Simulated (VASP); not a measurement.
Here is a VASP 6.6.1 calculation.

INCAR

```
SYSTEM = HfTi4Si
ALGO = Normal
EDIFF = 1E-6
ENCUT = 500
GGA = PE
GGA_COMPAT = .False.
ISIF = 2
ISMEAR = 0
ISPIN = 2
LASPH = .True.
LCHARG = .False.
LMAXMIX = 4
LORBIT = 11
LREAL = .False.
LWAVE = .False.
MAGMOM = 0 1 1 1 1 0
NBANDS = 44
NELM = 200
PREC = Accurate
SIGMA = 0.1
```

KPOINTS

```
k-points
0
Gamma
  4 4 4
  0 0 0
```

Contents of POSCAR:

```
HfTi4Si
1.0
    0.0000000000      3.7449938699      3.7449938699
    3.7449938699      0.0000000000      3.7449938699
    3.7449938699      3.7449938699      0.0000000000
Hf Ti Si
1 4 1
Direct
    0.0000000000      0.0000000000      0.0000000000
    0.6279210399      0.6279210399      0.1162368802
    0.6279210399      0.1162368802      0.6279210399
    0.1162368802      0.6279210399      0.6279210399
    0.6279210399      0.6279210399      0.6279210399
    0.2500000000      0.2500000000      0.2500000000
```

Potentials or basis: VASP PAW PBE potentials, release 64 (Hf_pv, Ti_sv, Si).

Command:

```bash
$ cat potpaw_PBE.64/Hf_pv/POTCAR potpaw_PBE.64/Ti_sv/POTCAR potpaw_PBE.64/Si/POTCAR > POTCAR
$ mpirun -np 1 vasp_std > vasp.out
```

(1) What does it give for the largest force?

(2) What does it give for the pressure?

Answers

(1) 0.011 eV/Å.

(2) -0.2 GPa.

Caveat: the k points lie up to 0.36 Å⁻¹ apart; a moment this small can come from the mesh or the smearing.

The PBE single point behind this (6 atoms in its input) took 3.8 min of wall time on one MPI rank of Intel Xeon 8481C. The host was shared, so the time is rough.
